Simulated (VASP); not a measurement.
# KCl (I4/mmm) in VASP: further runs

The runs below take KCl through single point, with PBEsol.

Program: VASP 6.6.1. These are calculated values, not measurements. Logs are shortened: lines on timing, memory, paths and dates and some standing lists are left out, and cuts for length are marked.

## (1) The cell of the first run

The structure is tetragonal, space group I4/mmm (No. 139). Conventional cell: a = 4.436 Å, b = 4.436 Å, c = 6.224 Å, α = 90.00°, β = 90.00°, γ = 90.00°. Within 4.1 Å of K (site symmetry 4/mmm) lie 6 Cl at 3.11 to 3.14 Å. Within 4.1 Å of Cl (site symmetry 4/mmm) lie 6 K at 3.11 to 3.14 Å.

## (2) Single point, PBEsol (in-plane strain +0.005)

INCAR

```
PREC = Accurate ; ENCUT = 500
EDIFF = 1E-6 ; ISMEAR = 0
SIGMA = 0.01 ; LREAL = False
LASPH = True ; NELM = 120
ALGO = Normal ; ISIF = 2
LWAVE = False ; LCHARG = False
GGA = PS ; NBANDS = 15
GGA_COMPAT = False
```

KPOINTS

```
regular mesh
0
Gamma
  6 6 6
```

POSCAR

```
KCl
1.0
    3.1368839690      3.1368839690      0.0000000000
   -3.1368839690      3.1368839690      0.0000000000
    0.0000000000      3.1368839690      3.1119137484
K Cl
1 1
Direct
    0.0000000000      0.0000000000      0.0000000000
    0.5000000000      0.5000000000      0.0000000000
```

Potentials or basis: VASP PAW PBE potentials, release 64 (K_sv, Cl).

Command:

```console
$ cat potpaw_PBE.64/K_sv/POTCAR potpaw_PBE.64/Cl/POTCAR > POTCAR
$ mpirun -np 1 vasp_std > vasp.out
```

OUTCAR:

```text
PREC = Accurate
   ENCUT = 500
   EDIFF = 1E-6
   ISMEAR = 0
   LREAL = False
   LASPH = True
   NELM = 120
   ISIF = 2
   GGA = PS

 ion  position               nearest neighbor table
   1  0.000  0.000  0.000-   2 3.11   2 3.11   2 3.14   2 3.14   2 3.14   2 3.14
   2  0.500  0.500  0.000-   1 3.11   1 3.11   1 3.14   1 3.14   1 3.14   1 3.14

  LATTYP: Found a body centered tetragonal cell.
 ALAT       =     4.4362238526
 C/A-ratio  =     1.4029561410

  Lattice vectors:

 A1 = (   3.1368839690,   0.0000000000,  -3.1119137484)
 A2 = (  -3.1368839690,   0.0000000000,  -3.1119137484)
 A3 = (   0.0000000000,   3.1368839690,   3.1119137484)

Analysis of symmetry for initial positions (statically):
=====================================================================
 Subroutine PRICEL returns:
 Original cell was already a primitive cell.

 Routine SETGRP: Setting up the symmetry group for a
 body centered tetragonal supercell.

 Subroutine GETGRP returns: Found 16 space group operations
 (whereof 16 operations were pure point group operations)
 out of a pool of 16 trial point group operations.

The static configuration has the point symmetry D_4h.

Analysis of symmetry for dynamics (positions and initial velocities):
=====================================================================
 Subroutine PRICEL returns:
 Original cell was already a primitive cell.

 Routine SETGRP: Setting up the symmetry group for a
 body centered tetragonal supercell.

 Subroutine GETGRP returns: Found 16 space group operations
 (whereof 16 operations were pure point group operations)
 out of a pool of 16 trial point group operations.

The dynamic configuration has the point symmetry D_4h.

 Subroutine INISYM returns: Found 16 space group operations
 (whereof 16 operations are pure point group operations),
 and found     1 'primitive' translations

----------------------------------------------------------------------------------------

                                     Primitive cell

  volume of cell :      61.2427

  direct lattice vectors                    reciprocal lattice vectors
     3.136883969  3.136883969  0.000000000     0.159393846  0.159393846 -0.160672834
    -3.136883969  3.136883969  0.000000000    -0.159393846  0.159393846 -0.160672834
     0.000000000  3.136883969  3.111913748     0.000000000  0.000000000  0.321345667

  length of vectors
     4.436223853  4.436223853  4.418602518     0.276818633  0.276818633  0.321345667

  position of ions in fractional coordinates (direct lattice)
     0.000000000  0.000000000  0.000000000
     0.500000000  0.500000000  0.000000000

  ion indices of the primitive-cell ions
   primitive index   ion index
                 1           1
                 2           2

----------------------------------------------------------------------------------------

 KPOINTS: regular mesh

Automatic generation of k-mesh.
 Grid dimensions read from file:
 generate k-points for:    6    6    6

 Generating k-lattice:

  Cartesian coordinates                     Fractional coordinates (reciprocal lattice)
     0.026565641  0.026565641 -0.026778806     0.166666667  0.000000000  0.000000000
    -0.026565641  0.026565641 -0.026778806     0.000000000  0.166666667  0.000000000
     0.000000000  0.000000000  0.053557611     0.000000000  0.000000000  0.166666667

  Length of vectors
     0.046136439  0.046136439  0.053557611

  Shift w.r.t. Gamma in fractional coordinates (k-lattice)
     0.000000000  0.000000000  0.000000000

 Subroutine IBZKPT returns following result:
 ===========================================

 Found     30 irreducible k-points:

 Following reciprocal coordinates:
            Coordinates               Weight
  0.000000  0.000000  0.000000      1.000000
  0.166667  0.000000  0.000000      8.000000
  0.333333  0.000000  0.000000      8.000000
  0.500000  0.000000  0.000000      4.000000
  0.166667  0.166667  0.000000      8.000000
  0.333333  0.166667  0.000000     16.000000
[... 16 lines left out ...]
 -0.333333 -0.333333  0.166667      4.000000
 -0.166667 -0.333333  0.166667     16.000000
 [... further k-points ...]
   k-points           NKPTS =     30   k-points in BZ     NKDIM =     30   number of bands    NBANDS=     15
   number of dos      NEDOS =    301   number of ions     NIONS =      2
   total plane-waves  NPLWV =  32768
   dimension x,y,z NGX =    32 NGY =   32 NGZ =   32
   dimension x,y,z NGXF=    64 NGYF=   64 NGZF=   64
   ions per type =               1   1
   NGX,Y,Z   is equivalent  to a cutoff of  11.99, 11.99, 12.04 a.u.
   NGXF,Y,Z  is equivalent  to a cutoff of  23.98, 23.98, 24.08 a.u.
 SYSTEM =  unknown system
   PREC   = accura    normal or accurate (medium, high low for compatibility)
   ISTART =      0    job   : 0-new  1-cont  2-samecut
   ICHARG =      2    charge: 1-file 2-atom 10-const
   ISPIN  =      1    spin polarized calculation?
   LNONCOLLINEAR =      F non collinear calculations
   LSORBIT =      F    spin-orbit coupling
   LASPH  =      T    aspherical Exc in radial PAW
   ENCUT  =  500.0 eV  36.75 Ry    6.06 a.u.   8.09  8.09  8.06*2*pi/ulx,y,z
   NELM   =    120;   NELMIN=  2; NELMDL= -5     # of ELM steps
   EDIFF  = 0.1E-05   stopping-criterion for ELM
   LREAL  =      F    real-space projection
   EDIFFG = 0.1E-04   stopping-criterion for IOM
   NSW    =      0    number of steps for IOM
   IBRION =     -1    ionic relax: 0-MD 1-quasi-New 2-CG
   NFREE  =      0    steps in history (QN), initial steepest desc. (CG)
   ISIF   =      2    stress and relaxation
   ISYM   =      2    0-nonsym 1-usesym 2-fastsym
   POTIM  = 0.5000    time-step for ionic-motion
   TEBEG  =    0.0;   TEEND  =   0.0 temperature during run
   PSTRESS=    0.0 pullay stress
   NELECT =      16.0000    total number of electrons
   NUPDOWN=      -1.0000    fix difference up-down
   EMIN   =  10.00;   EMAX   =-10.00  energy-range for DOS
   EFERMI =   0.00;   METHOD = LEGACY
   ISMEAR =     0;   SIGMA  =   0.01  broadening in eV -4-tet -1-fermi 0-gaus
   EFERMI_NEDOS =   21; number of points for ismear=-14 and -15
   IALGO  =     38    algorithm
   IMIX   =      4    mixing-type and parameters
     AMIX     =   0.40;   BMIX     =  1.00
     AMIX_MAG =   1.60;   BMIX_MAG =  1.00
  volume/ion in A,a.u.               =      30.62       206.64
  Fermi-wavevector in a.u.,A,eV,Ry     =   1.046558  1.977708 14.902241  1.095284
  Thomas-Fermi vector in A             =   2.181401
   LORBIT       =      0    0 simple, 1 ext, 2 COOP (PROOUT), +10 PAW based schemes
   GGA     = PS    functional components
   LHFCALC =     F    Hartree Fock is set to
   AEXX    =    0.0000 exact exchange contribution
   IVDW    =     0    specifies the selected vdW correction
   LEPSILON=     F    determine dielectric tensor
   LRPA    =     F    only Hartree local field effects (RPA)
 non-spin polarized calculation
 Gauss-broadening in eV      SIGMA  =   0.01
  energy-cutoff  :      500.00
  volume of cell :       61.24
 maximum number of plane-waves:      1580
   NGX = 17   NGY = 17   NGZ = 17

 number of electron      16.0000000 magnetization

 Free energy of the ion-electron system (eV)
  ---------------------------------------------------
  ext. energy  EPLUGINS =         0.00000000
  ---------------------------------------------------
  free energy    TOTEN  =        -7.02286786 eV

  energy without entropy =       -7.02286786  energy(sigma->0) =       -7.02286786

 E-fermi :  -1.7568     XC(G=0):  -7.7945

 val. band max:       -1.8332472102   @ k =   0.0000   0.0000   0.0000
 cond. band min:       3.2391994360   @ k =   0.0000   0.0000   0.0000
 fundamental gap:      5.0724466462
 Fermi energy:        -1.7567942341

 k-point     1 :       0.0000    0.0000    0.0000
  band No.  band energies     occupation
      1     -28.8406      2.00000
      2     -13.9489      2.00000
      3     -12.3678      2.00000
      4     -12.3672      2.00000
      5     -12.3672      2.00000
      6      -1.8393      2.00000
      7      -1.8393      2.00000
      8      -1.8332      2.00000
      9       3.2392      0.00000
     10       6.4455      0.00000
     11       6.4455      0.00000
     12       6.4991      0.00000
     13       7.3402      0.00000
     14       7.3793      0.00000
     15      10.9673      0.00000

 k-point     2 :       0.1667    0.0000    0.0000
  band No.  band energies     occupation
      1     -28.8376      2.00000
      2     -14.0012      2.00000
      3     -12.3701      2.00000
      4     -12.3698      2.00000
      5     -12.3009      2.00000
      6      -2.1730      2.00000
      7      -1.9310      2.00000
      8      -1.9280      2.00000
      9       3.8924      0.00000
     10       6.2765      0.00000
     11       6.8010      0.00000
     12       6.8334      0.00000
     13       7.7244      0.00000
     14       7.7682      0.00000
     15      11.9477      0.00000

 k-point     3 :       0.3333    0.0000    0.0000
  band No.  band energies     occupation
      1     -28.8315      2.00000
      2     -14.0954      2.00000
      3     -12.3758      2.00000
      4     -12.3741      2.00000
      5     -12.1772      2.00000
      6      -2.7198      2.00000
      7      -2.1038      2.00000
      8      -2.1028      2.00000
      9       5.1224      0.00000
     10       6.3520      0.00000
     11       7.7673      0.00000
     12       7.7907      0.00000
     13       8.6931      0.00000
     14       8.7495      0.00000
     15      11.0612      0.00000

 k-point     4 :       0.5000    0.0000    0.0000
  band No.  band energies     occupation
      1     -28.8285      2.00000
      2     -14.1385      2.00000
      3     -12.3787      2.00000
      4     -12.3763      2.00000
      5     -12.1190      2.00000
      6      -2.9544      2.00000
      7      -2.1856      2.00000
      8      -2.1855      2.00000
      9       5.6352      0.00000
     10       6.7147      0.00000
     11       8.6904      0.00000
     12       8.7033      0.00000
     13       9.4902      0.00000
     14       9.5618      0.00000
     15      10.2463      0.00000
[... 307 lines left out ...]
 k-point    22 :      -0.1667    0.5000    0.1667
  band No.  band energies     occupation
      1     -28.8278      2.00000
      2     -14.0048      2.00000
      3     -12.4368      2.00000
      4     -12.4072      2.00000
      5     -12.2633      2.00000
      6      -2.6312      2.00000
      7      -2.1706      2.00000
      8      -2.1480      2.00000
      9       5.5627      0.00000
     10       5.9234      0.00000
     11       8.0365      0.00000
     12       8.6979      0.00000
     13       8.8318      0.00000
     14       9.0817      0.00000
     15       9.9996      0.00000

 k-point    23 :      -0.3333   -0.3333    0.1667
  band No.  band energies     occupation
      1     -28.8249      2.00000
      2     -13.9149      2.00000
      3     -12.5016      2.00000
      4     -12.4548      2.00000
      5     -12.3151      2.00000
      6      -2.4410      2.00000
      7      -2.2799      2.00000
      8      -2.2069      2.00000
      9       5.2940      0.00000
     10       6.9890      0.00000
     11       7.2220      0.00000
     12       8.3299      0.00000
     13       9.0849      0.00000
     14       9.9528      0.00000
     15      10.4833      0.00000

 k-point    24 :      -0.1667   -0.3333    0.1667
  band No.  band energies     occupation
      1     -28.8257      2.00000
      2     -13.9933      2.00000
      3     -12.4534      2.00000
      4     -12.4327      2.00000
      5     -12.2547      2.00000
      6      -2.5878      2.00000
      7      -2.2979      2.00000
      8      -2.2107      2.00000
      9       6.0057      0.00000
     10       6.2583      0.00000
     11       7.9037      0.00000
     12       8.1708      0.00000
     13       9.3967      0.00000
     14       9.9571      0.00000
     15      10.0599      0.00000

 [... further k-points ...]

------------------------ aborting loop because EDIFF is reached ----------------------------------------

  FORCE on cell =-STRESS in cart. coord.  units (eV):
  Direction    XX          YY          ZZ          XY          YZ          ZX
  --------------------------------------------------------------------------------------
  -------------------------------------------------------------------------------------
  Total       -0.0681522     -0.0681522      0.0449906      0.0000000      0.0000000      0.0000000
  in kB       -1.7829366     -1.7829366      1.1770049      0.0000000      0.0000000      0.0000000
  external PRESSURE =      -0.7962894 kB  Pullay stress =       0.0000000 kB

 VOLUME and BASIS-vectors are now :
 -----------------------------------------------------------------------------
  energy-cutoff  :      500.00
  volume of cell :       61.24
      direct lattice vectors                 reciprocal lattice vectors
     3.136883969  3.136883969  0.000000000     0.159393846  0.159393846 -0.160672834
    -3.136883969  3.136883969  0.000000000    -0.159393846  0.159393846 -0.160672834
     0.000000000  3.136883969  3.111913748     0.000000000  0.000000000  0.321345667

 POSITION                                       TOTAL-FORCE (eV/Angst)
 -----------------------------------------------------------------------------------
      0.00000      0.00000      0.00000         0.000000      0.000000      0.000000
      0.00000      3.13688      0.00000        -0.000000     -0.000000      0.000000
 -----------------------------------------------------------------------------------
    total drift:                                0.000000     -0.000000     -0.000000

  FREE ENERGIE OF THE ION-ELECTRON SYSTEM (eV)
  ---------------------------------------------------
  free  energy   TOTEN  =        -7.0228678648 eV

  energy  without entropy=       -7.0228678648  energy(sigma->0) =       -7.02286786
```

Run time: 31 s. Hardware: 1 thread of AMD EPYC 7R13, shared host; peak memory 0.18 GiB.

What came out:

| Item | Value |
| --- | --- |
| Free energy | -7.0229 eV |
| Pressure | -0.1 GPa |
| Band gap on the k mesh | 5.07 eV |

Stress tensor (GPa, compression positive):
```
-0.18  0.00  0.00
 0.00 -0.18  0.00
 0.00  0.00  0.12
```

Levels at points of the mesh, in eV from the valence-band top:
```
           k point  band 6  band 7  band 8  band 9  band 10  band 11
(0.00, 0.00, 0.00)   -0.01   -0.01    0.00    5.07     8.28     8.28
(0.50, 0.00, 0.00)   -1.12   -0.35   -0.35    7.47     8.55    10.52
(0.50, 0.50, 0.00)   -0.70   -0.23   -0.23    6.38     8.30     9.98
(0.00, 0.00, 0.50)   -0.68   -0.24   -0.24    6.37     8.31    10.03
```

Caveat: the cell differs from its parent crystal (in-plane strain +0.005); the PAW data sets were made with another functional, which shifts forces and pressure a little.

## (3) Single point, PBEsol (in-plane strain +0.01, then relaxed in part)

INCAR

```
SYSTEM = KCl
PREC = Accurate
ENCUT = 500
EDIFF = 1E-6
ISMEAR = 0
SIGMA = 0.01
LREAL = .False.
LASPH = .True.
NELM = 120
ALGO = Normal
ISIF = 2
LWAVE = .False.
LCHARG = .False.
GGA = PS
NBANDS = 15
GGA_COMPAT = .False.
```

KPOINTS

```
regular mesh
0
Gamma
  6 6 6
  0 0 0
```

POSCAR

```
KCl
1.0
    3.1524903570      3.1524903570      0.0000000000
   -3.1524903570      3.1524903570      0.0000000000
    0.0000000000      3.1524903570      3.1130834367
K Cl
1 1
Direct
    0.0000000000      0.0000000000      0.0000000000
    0.5000000000      0.5000000000      0.0000000000
```

Potentials or basis: VASP PAW PBE potentials, release 64 (K_sv, Cl).

Command:

```console
$ cat potpaw_PBE.64/K_sv/POTCAR potpaw_PBE.64/Cl/POTCAR > POTCAR
$ mpirun -np 1 vasp_std > vasp.out
```

OUTCAR:

```text
SYSTEM = KCl
   PREC = Accurate
   ENCUT = 500
   EDIFF = 1E-6
   ISMEAR = 0
   LREAL = .False.
   LASPH = .True.
   NELM = 120
   ISIF = 2
   GGA = PS

 ion  position               nearest neighbor table
   1  0.000  0.000  0.000-   2 3.11   2 3.11   2 3.15   2 3.15   2 3.15   2 3.15
   2  0.500  0.500  0.000-   1 3.11   1 3.11   1 3.15   1 3.15   1 3.15   1 3.15

  LATTYP: Found a body centered tetragonal cell.
 ALAT       =     4.4582946181
 C/A-ratio  =     1.3965355381

  Lattice vectors:

 A1 = (   3.1524903570,   0.0000000000,  -3.1130834367)
[... 620 lines left out ...]

  FORCE on cell =-STRESS in cart. coord.  units (eV):
  Direction    XX          YY          ZZ          XY          YZ          ZX
  --------------------------------------------------------------------------------------
  -------------------------------------------------------------------------------------
  Total       -0.1566158     -0.1566158      0.0150425      0.0000000      0.0000000     -0.0000000
  in kB       -4.0552522     -4.0552522      0.3894948      0.0000000      0.0000000     -0.0000000
  external PRESSURE =      -2.5736699 kB  Pullay stress =       0.0000000 kB

 VOLUME and BASIS-vectors are now :
 -----------------------------------------------------------------------------
  energy-cutoff  :      500.00
  volume of cell :       61.88
      direct lattice vectors                 reciprocal lattice vectors
     3.152490357  3.152490357  0.000000000     0.158604767  0.158604767 -0.160612464
    -3.152490357  3.152490357  0.000000000    -0.158604767  0.158604767 -0.160612464
     0.000000000  3.152490357  3.113083437     0.000000000  0.000000000  0.321224927

 POSITION                                       TOTAL-FORCE (eV/Angst)
 -----------------------------------------------------------------------------------
      0.00000      0.00000      0.00000         0.000000     -0.000000      0.000000
      0.00000      3.15249      0.00000        -0.000000      0.000000      0.000000
 -----------------------------------------------------------------------------------
    total drift:                               -0.000000      0.000000     -0.000000

  FREE ENERGIE OF THE ION-ELECTRON SYSTEM (eV)
  ---------------------------------------------------
  free  energy   TOTEN  =        -7.0219606536 eV

  energy  without entropy=       -7.0219606536  energy(sigma->0) =       -7.02196065
```

OSZICAR:

```text
N       E                     dE             d eps       ncg     rms          rms(c)
DAV:   1     0.978419438460E+02    0.97842E+02   -0.69811E+03   900   0.928E+02
DAV:   2    -0.128507884739E+01   -0.99127E+02   -0.91348E+02  1188   0.232E+02
DAV:   3    -0.704279473590E+01   -0.57577E+01   -0.57288E+01  1244   0.497E+01
DAV:   4    -0.726792588538E+01   -0.22513E+00   -0.22507E+00  1407   0.885E+00
DAV:   5    -0.726992634701E+01   -0.20005E-02   -0.20004E-02  1230   0.886E-01    0.326E+00
DAV:   6    -0.702455689387E+01    0.24537E+00   -0.34853E-01  1138   0.316E+00    0.267E+00
DAV:   7    -0.701098854902E+01    0.13568E-01   -0.81141E-02  1208   0.168E+00    0.154E+00
DAV:   8    -0.702092261202E+01   -0.99341E-02   -0.14977E-02  1198   0.899E-01    0.201E-01
DAV:   9    -0.702138357623E+01   -0.46096E-03   -0.72416E-04  1180   0.167E-01    0.944E-02
DAV:  10    -0.702195120096E+01   -0.56762E-03   -0.57872E-04   949   0.147E-01    0.240E-02
DAV:  11    -0.702195811581E+01   -0.69149E-05   -0.24106E-05  1253   0.291E-02    0.169E-02
DAV:  12    -0.702196055898E+01   -0.24432E-05   -0.74447E-06   991   0.149E-02    0.565E-03
DAV:  13    -0.702196065361E+01   -0.94638E-07   -0.66231E-07   795   0.547E-03
   1 F= -.70219607E+01 E0= -.70219607E+01  d E =-.478194E-12
```

stdout:

```text
POSCAR found type information on POSCAR K Cl
 POSCAR found :  2 types and       2 ions
 scaLAPACK will be used
 -----------------------------------------------------------------------------
|                                                                             |
|                                                                             |
|     You enforced a specific xc type in the INCAR file but a different       |
|     I HOPE YOU KNOW WHAT YOU ARE DOING!                                     |
|                                                                             |
 -----------------------------------------------------------------------------

 LDA part: xc-table for (Slater+PW92), standard interpolation
 POSCAR, INCAR and KPOINTS ok, starting setup
 FFT: planning ... GRIDC
 FFT: planning ... GRID_SOFT
 FFT: planning ... GRID
 WAVECAR not read
 entering main loop
```

Run time: 49 s. Hardware: 1 thread of AMD EPYC 7R13, shared host; peak memory 0.19 GiB.

Results:

* Free energy: -7.0220 eV
* Pressure: -0.3 GPa
* Band gap on the k mesh: 5.04 eV

Stress tensor (GPa, compression positive):
```
-0.41  0.00  0.00
 0.00 -0.41  0.00
 0.00  0.00  0.04
```

Caveat: the cell differs from its parent crystal (in-plane strain +0.01, then relaxed in part); the PAW data sets were made with another functional, which shifts forces and pressure a little.

(Part 1 of 2 ends here.)
